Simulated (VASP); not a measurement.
Input of a VASP 6.6.1 run:

The input INCAR:

```
ALGO = Fast
EDIFF = 1E-7
ENCUT = 520
GGA = PE
ISIF = 2
ISMEAR = 0
LASPH = T
LCHARG = F
LREAL = F
LWAVE = F
NBANDS = 24
NELM = 60
PREC = Accurate
SIGMA = 0.1
```

Contents of KPOINTS:

```
k-points
0
Gamma
  4 6 6
```

Contents of POSCAR:

```
Os
1.0
    5.2128670164      0.8035594280     -0.5778754384
    2.1001014517      3.8116229147     -0.1642440713
   -2.1367755309     -1.0929856569      3.6401521190
Os
4
Direct
    0.7564121607      0.2077855927      0.4644697178
    0.4239342380      0.8740100885      0.7990253054
    0.0895568764      0.3751331892      0.2984056189
    0.0907885477      0.7066541575     -0.0349347030
```

Potentials or basis: VASP PAW PBE potentials, release 64 (Os).

Launch:

```console
$ cat potpaw_PBE.64/Os/POTCAR > POTCAR
$ mpirun -np 1 vasp_std > vasp.out
```

(1) Estimate the band gap on the k mesh.

(2) Predict the largest force.

Results:

(1) zero (bands 16 and 17 overlap by 1.25 eV).

(2) 0.006 eV/Å.

Caveat: spin-orbit coupling is left out, which moves the levels of the heavy elements.

The PBE single point behind this (4 atoms in its input) took 98 s on one MPI rank of Intel Xeon Platinum 8488C (Sapphire Rapids). The host was shared, so the time is rough.
